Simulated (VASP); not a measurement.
Write the native input for VASP 6.6.1 that does the following.

```yaml
Task: relaxation of the atoms
Functional: PBE
Potentials_or_basis: VASP PAW PBE potentials, release 64 (Mo_sv, Li_sv)
Cutoff: 520 eV
k_mesh: 2 × 2 × 2
Occupations: fermi-dirac, width 0.1 eV
Spin: no spin polarisation
Dipole_correction: no
Further_INCAR_settings: LREAL = Auto; ALGO = Normal; EDIFF = 1e-07; IBRION = 2; EDIFFG = -0.08; NSW = 45
```

The structure of LiMo16 (a cell with a defect) lies in POSCAR:

```
LiMo16
1.0
    6.3000000000      0.0000000000      0.0000000000
    0.0000000000      6.3000000000      0.0000000000
    0.0000000000      0.0000000000      6.3000000000
Mo Li
16 1
Direct
    0.0000000000      0.0000000000      0.0000000000
    0.5000000000      0.0000000000      0.0000000000
    0.0000000000      0.5000000000      0.0000000000
    0.0000000000      0.0000000000      0.5000000000
    0.2500000000      0.2500000000      0.2500000000
    0.5000000000      0.5000000000      0.0000000000
    0.5000000000      0.0000000000      0.5000000000
    0.7500000000      0.2500000000      0.2500000000
    0.0000000000      0.5000000000      0.5000000000
    0.2500000000      0.7500000000      0.2500000000
    0.2500000000      0.2500000000      0.7500000000
    0.5000000000      0.5000000000      0.5000000000
    0.7500000000      0.7500000000      0.2500000000
    0.7500000000      0.2500000000      0.7500000000
    0.2500000000      0.7500000000      0.7500000000
    0.7500000000      0.7500000000      0.7500000000
    0.0103412000      0.8804953000      0.2606806000
```

One way to write it, as run:

INCAR

```
ALGO = Normal
EDIFF = 1E-7
EDIFFG = -0.08
ENCUT = 520
GGA = PE
IBRION = 2
ISIF = 2
ISMEAR = -1
KPAR = 2
LASPH = T
LCHARG = F
LREAL = Auto
LWAVE = F
NELM = 100
NSW = 45
PREC = Accurate
SIGMA = 0.1
```

KPOINTS

```
k-points
0
Gamma
  2 2 2
```

Potentials or basis: VASP PAW PBE potentials, release 64 (Mo_sv, Li_sv).

The run is started by

```console
$ cat potpaw_PBE.64/Mo_sv/POTCAR potpaw_PBE.64/Li_sv/POTCAR > POTCAR
$ mpirun -np 4 vasp_std > vasp.out
```

It gave:

```
Energy gained by relaxing    : 239.5 meV/atom
Ionic steps                  : 8
Largest force after relaxing : 0.080 eV/Å
Band gap on the k mesh       : zero (an odd number of electrons rules out a gap without spin polarisation)
```

Caveat: the k points lie up to 0.50 Å⁻¹ apart, too coarse for converged energies and pressures of a metal; the relaxation stopped at a loose force limit of 0.08 eV/Å, so its end isn't a converged minimum.

Wall time 16 min on 4 MPI ranks on AMD EPYC 7R13 Processor (Zen 3), with other jobs on the host, peak memory 0.29 GiB a rank.
